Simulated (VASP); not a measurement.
# Nd3H (Im-3m) in VASP: single point with PBE

Aim: the single point of Nd3H with PBE.

All numbers are computed with VASP 6.6.1; they aren't measurements. Logs are shortened: lines on timing, memory, paths and dates and some standing lists are left out, and cuts for length are marked.

## (1) The cell of the first run

Symmetry: Im-3m, No. 229, cubic system. The conventional cell has a = 6.087 Å, b = 6.087 Å, c = 6.087 Å, α = 90.00°, β = 90.00°, γ = 90.00°. Within 4.0 Å of Nd (site symmetry 4/mmm) lie 4 Nd at 3.04 Å and 2 H at 3.04 Å. Within 4.0 Å of H (site symmetry m-3m) lie 6 Nd at 3.04 Å.

## (2) Single point, PBE

The input, INCAR:

```
PREC = Accurate
ENCUT = 520
EDIFF = 1E-6
ISMEAR = 0
SIGMA = 0.1
LREAL = False
LASPH = True
NELM = 80
ALGO = Normal
ISIF = 2
LWAVE = False
LCHARG = False
GGA = PE
NBANDS = 30
```

The input, KPOINTS:

```
Automatic mesh
0
Gamma
  4 4 4
```

The input, POSCAR:

```
Nd3H
1.0
   -3.0432876200      3.0432876200      3.0432876200
    3.0432876200     -3.0432876200      3.0432876200
    3.0432876200      3.0432876200     -3.0432876200
Nd H
3 1
Direct
    0.0000000000      0.5000000000      0.5000000000
    0.5000000000      0.0000000000      0.5000000000
    0.5000000000      0.5000000000      0.0000000000
    0.0000000000      0.0000000000      0.0000000000
```

Potentials or basis: VASP PAW PBE potentials, release 64 (Nd, H).

Launch:

```console
cat potpaw_PBE.64/Nd/POTCAR potpaw_PBE.64/H/POTCAR > POTCAR
mpirun -np 1 vasp_std > vasp.out
```

OUTCAR:

```text
PREC = Accurate
   ENCUT = 520
   EDIFF = 1E-6
   ISMEAR = 0
   LREAL = False
   LASPH = True
   NELM = 80
   ISIF = 2
   GGA = PE

 ion  position               nearest neighbor table
   1  0.000  0.500  0.500-   2 3.04   3 3.04   3 3.04   2 3.04
   2  0.500  0.000  0.500-   1 3.04   3 3.04   3 3.04   1 3.04
   3  0.500  0.500  0.000-   1 3.04   2 3.04   2 3.04   1 3.04
   4  0.000  0.000  0.000-

  LATTYP: Found a body centered cubic cell.
 ALAT       =     6.0865752400

  Lattice vectors:

 A1 = (  -3.0432876200,   3.0432876200,   3.0432876200)
 A2 = (   3.0432876200,  -3.0432876200,   3.0432876200)
 A3 = (   3.0432876200,   3.0432876200,  -3.0432876200)

Analysis of symmetry for initial positions (statically):
=====================================================================
 Subroutine PRICEL returns:
 Original cell was already a primitive cell.

 Routine SETGRP: Setting up the symmetry group for a
 body centered cubic supercell.

 Subroutine GETGRP returns: Found 48 space group operations
 (whereof 48 operations were pure point group operations)
 out of a pool of 48 trial point group operations.

The static configuration has the point symmetry O_h .

Analysis of symmetry for dynamics (positions and initial velocities):
=====================================================================
 Subroutine PRICEL returns:
 Original cell was already a primitive cell.

 Routine SETGRP: Setting up the symmetry group for a
 body centered cubic supercell.

 Subroutine GETGRP returns: Found 48 space group operations
 (whereof 48 operations were pure point group operations)
 out of a pool of 48 trial point group operations.

The dynamic configuration has the point symmetry O_h .

 Subroutine INISYM returns: Found 48 space group operations
 (whereof 48 operations are pure point group operations),
 and found     1 'primitive' translations

----------------------------------------------------------------------------------------

                                     Primitive cell

  volume of cell :     112.7428

  direct lattice vectors                    reciprocal lattice vectors
    -3.043287620  3.043287620  3.043287620     0.000000000  0.164296006  0.164296006
     3.043287620 -3.043287620  3.043287620     0.164296006  0.000000000  0.164296006
[... 69 lines left out ...]
   LASPH  =      T    aspherical Exc in radial PAW
   ENCUT  =  520.0 eV  38.22 Ry    6.18 a.u.   9.80  9.80  9.80*2*pi/ulx,y,z
   NELM   =     80;   NELMIN=  2; NELMDL= -5     # of ELM steps
   EDIFF  = 0.1E-05   stopping-criterion for ELM
   LREAL  =      F    real-space projection
   EDIFFG = 0.1E-04   stopping-criterion for IOM
   NSW    =      0    number of steps for IOM
   IBRION =     -1    ionic relax: 0-MD 1-quasi-New 2-CG
   NFREE  =      0    steps in history (QN), initial steepest desc. (CG)
   ISIF   =      2    stress and relaxation
   ISYM   =      2    0-nonsym 1-usesym 2-fastsym
   POTIM  = 0.5000    time-step for ionic-motion
   TEBEG  =    0.0;   TEEND  =   0.0 temperature during run
   PSTRESS=    0.0 pullay stress
   NELECT =      43.0000    total number of electrons
   NUPDOWN=      -1.0000    fix difference up-down
   EMIN   =  10.00;   EMAX   =-10.00  energy-range for DOS
   EFERMI =   0.00;   METHOD = LEGACY
   ISMEAR =     0;   SIGMA  =   0.10  broadening in eV -4-tet -1-fermi 0-gaus
   EFERMI_NEDOS =   21; number of points for ismear=-14 and -15
   IALGO  =     38    algorithm
   IMIX   =      4    mixing-type and parameters
     AMIX     =   0.40;   BMIX     =  1.00
     AMIX_MAG =   1.60;   BMIX_MAG =  1.00
  volume/ion in A,a.u.               =      28.19       190.21
  Fermi-wavevector in a.u.,A,eV,Ry     =   1.187229  2.243538 19.177598  1.409514
  Thomas-Fermi vector in A             =   2.323385
   LORBIT       =      0    0 simple, 1 ext, 2 COOP (PROOUT), +10 PAW based schemes
   GGA     = PE    functional components
   LHFCALC =     F    Hartree Fock is set to
   AEXX    =    0.0000 exact exchange contribution
   IVDW    =     0    specifies the selected vdW correction
   LEPSILON=     F    determine dielectric tensor
   LRPA    =     F    only Hartree local field effects (RPA)
 non-spin polarized calculation
 Gauss-broadening in eV      SIGMA  =   0.10
  energy-cutoff  :      520.00
  volume of cell :      112.74
 maximum number of plane-waves:      3055
   NGX = 19   NGY = 19   NGZ = 19

 number of electron      43.0000003 magnetization

 Free energy of the ion-electron system (eV)
  ---------------------------------------------------
  ext. energy  EPLUGINS =         0.00000000
  ---------------------------------------------------
  free energy    TOTEN  =       -16.23353217 eV

  energy without entropy =      -15.93799017  energy(sigma->0) =      -16.08576117

 E-fermi :   3.6640     XC(G=0):  -9.5819

 val. band max:        3.6623428986   @ k =   0.5000   0.0000   0.0000
 cond. band min:       3.6689282772   @ k =   0.5000   0.0000   0.0000
 fundamental gap:      0.0065853786
 Fermi energy:         3.6640440244

 k-point     1 :       0.0000    0.0000    0.0000
  band No.  band energies     occupation
      1     -33.5382      2.00000
      2     -33.0422      2.00000
      3     -33.0422      2.00000
      4     -15.7620      2.00000
      5     -15.7620      2.00000
      6     -15.7620      2.00000
[... 253 lines left out ...]
     29       3.8025      0.05018
     30       4.0293      0.00000

------------------------ aborting loop because EDIFF is reached ----------------------------------------

  FORCE on cell =-STRESS in cart. coord.  units (eV):
  Direction    XX          YY          ZZ          XY          YZ          ZX
  --------------------------------------------------------------------------------------
  -------------------------------------------------------------------------------------
  Total       -7.4272541     -7.4272541     -7.4272541      0.0000000      0.0000000     -0.0000000
  in kB     -105.5479676   -105.5479676   -105.5479676      0.0000000      0.0000000     -0.0000000
  external PRESSURE =    -105.5479676 kB  Pullay stress =       0.0000000 kB

 VOLUME and BASIS-vectors are now :
 -----------------------------------------------------------------------------
  energy-cutoff  :      520.00
  volume of cell :      112.74
      direct lattice vectors                 reciprocal lattice vectors
    -3.043287620  3.043287620  3.043287620     0.000000000  0.164296006  0.164296006
     3.043287620 -3.043287620  3.043287620     0.164296006  0.000000000  0.164296006
     3.043287620  3.043287620 -3.043287620     0.164296006  0.164296006  0.000000000

 POSITION                                       TOTAL-FORCE (eV/Angst)
 -----------------------------------------------------------------------------------
      3.04329      0.00000      0.00000         0.000000      0.000000      0.000000
      0.00000      3.04329      0.00000        -0.000000      0.000000     -0.000000
      0.00000      0.00000      3.04329         0.000000      0.000000     -0.000000
      0.00000      0.00000      0.00000        -0.000000     -0.000000      0.000000
 -----------------------------------------------------------------------------------
    total drift:                               -0.000000     -0.000000      0.000000

  FREE ENERGIE OF THE ION-ELECTRON SYSTEM (eV)
  ---------------------------------------------------
  free  energy   TOTEN  =       -16.2335321689 eV

  energy  without entropy=      -15.9379901719  energy(sigma->0) =      -16.08576117
```

OSZICAR:

```text
N       E                     dE             d eps       ncg     rms          rms(c)
DAV:   1     0.602947913470E+03    0.60295E+03   -0.13869E+04   512   0.346E+03
DAV:   2     0.120927252406E+03   -0.48202E+03   -0.47172E+03   696   0.525E+02
DAV:   3     0.372038327549E+01   -0.11721E+03   -0.11506E+03   848   0.344E+02
[... 13 lines left out ...]
DAV:  65    -0.162335334889E+02    0.32949E-06   -0.23083E-05   576   0.533E-02    0.783E-03
DAV:  66    -0.162335328077E+02    0.68120E-06   -0.18692E-05   568   0.482E-02    0.762E-03
DAV:  67    -0.162335325482E+02    0.25946E-06   -0.13573E-05   560   0.446E-02    0.447E-03
DAV:  68    -0.162335322573E+02    0.29093E-06   -0.10427E-05   568   0.395E-02    0.707E-03
DAV:  69    -0.162335321689E+02    0.88444E-07   -0.76176E-06   536   0.359E-02
   1 F= -.16233532E+02 E0= -.16085761E+02  d E =-.295542E+00
```

stdout:

```text
POSCAR found type information on POSCAR NdH
 POSCAR found :  2 types and       4 ions
 scaLAPACK will be used
 LDA part: xc-table for (Slater+PW92), standard interpolation
 POSCAR, INCAR and KPOINTS ok, starting setup
 FFT: planning ... GRIDC
 FFT: planning ... GRID_SOFT
 FFT: planning ... GRID
 WAVECAR not read
 entering main loop
```

Wall time 3.2 min (1 thread of Intel Xeon Platinum 8375C at 2.90GHz (Ice Lake), shared host); peak memory 0.25 GiB.

Results:

```yaml
Free_energy: -16.2335 eV
Pressure: -10.6 GPa
```

Caveat: the k points lie up to 0.36 Å⁻¹ apart; spin-orbit coupling is left out, which moves the levels of the heavy elements; without U or exact exchange the f levels are misplaced, which can close gaps and shift moments and volumes. Spin polarisation is off, so any magnetic state and its effect on volume and gap are missing.
